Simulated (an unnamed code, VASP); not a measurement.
One calculation of Al3Bi2O, two programs

Contents of INCAR:

```
SYSTEM = Al3Bi2O
ALGO = Normal
EDIFF = 1E-7
EDIFFG = -0.08
ENCUT = 600
GGA = PE
IBRION = 2
ISIF = 3
ISMEAR = 0
LASPH = .True.
LCHARG = .False.
LREAL = .False.
LWAVE = .False.
NELM = 60
NSW = 36
PREC = Accurate
SIGMA = 0.2
```

File KPOINTS:

```
k-points
0
Gamma
  4 4 4
  0 0 0
```

POSCAR

```
Al3Bi2O
1.0
    2.5593805300      1.4776590400      5.5383173900
   -2.5593805300      1.4776590400      5.5383173900
    0.0000000000     -2.9553180800      5.5383173900
Al Bi O
3 2 1
Direct
    0.7568927700      0.3960690200      0.7568927700
    0.7568927700      0.7568927700      0.3960690200
    0.3960690200      0.7568927700      0.7568927700
    0.4517320300      0.4517320300      0.4517320300
    0.1713956300      0.1713956300      0.1713956300
    0.9654871100      0.9654871100      0.9654871100
```

Input for the unnamed code:

```yaml
crystal:
  lattice:
    - [2.55938053, 1.47765904, 5.53831739]
    - [-2.55938053, 1.47765904, 5.53831739]
    - [0.0, -2.95531808, 5.53831739]
  atoms:
    - { symbol: Al, position: [0.75689277, 0.39606902, 0.75689277] }
    - { symbol: Al, position: [0.75689277, 0.75689277, 0.39606902] }
    - { symbol: Al, position: [0.39606902, 0.75689277, 0.75689277] }
    - { symbol: Bi, position: [0.45173203, 0.45173203, 0.45173203] }
    - { symbol: Bi, position: [0.17139563, 0.17139563, 0.17139563] }
    - { symbol: O, position: [0.96548711, 0.96548711, 0.96548711] }
basis:
  ecutwfc: 420
kpoints:
  mp_grid: { grid: [4, 4, 4] }
hamiltonian:
  xc: pbe
scf:
  occupations: { method: gaussian, width: 0.2 }
  lower_state_search: "off"
output:
  forces: true
  stress: true
  eigenvalues: true
relax:
  adjacent_minimum: "off"
  f_tol: 0.08
  max_steps: 16
  cell: { stress_tol: 0.8 }
```

Alike in both runs: task relaxation of cell and atoms; functional PBE; k mesh 4 × 4 × 4; occupations gaussian, width 0.2 eV; no spin polarisation.

|  | VASP | unnamed code |
| --- | --- | --- |
| version | VASP 6.6.1 | unnamed code |
| potentials or method | VASP PAW PBE potentials, release 64 (Al, Bi_d, O) | scalar-relativistic, plane waves, PAW |
| plane-wave cutoff (eV) | 600 | 420 |
| valence electrons in the cell | 45 | 45 |

```tsv
	VASP	unnamed code	unnamed code less VASP
gap on the k mesh at the Fermi level, each at its own relaxed structure (eV)	none	none	-
relaxed volume (Å³/atom)	21.94	21.93	-0.013
relaxed length of the cell vector where the two differ most in proportion (Å)	5.771	5.794	+0.0223
```

A gap of «none» marks a metal or a gap that the smearing closes.

The k mesh is coarse, so the values compare programs but aren't converged. Spin-orbit coupling is off throughout.

Time and hardware:

- unnamed code: 50 s of wall time on 1 thread of an Arm Neoverse V1, started by `dft run input.yaml --threads 1 --pin off --max-ram 2560MiB --backend cpu --events-out ev --progress --plain --runs-dir out`.

Each run was timed once on a host shared with other jobs, which can slow it. The unnamed code's time covers its whole relaxation, of 9 steps. The unnamed code was a development build.
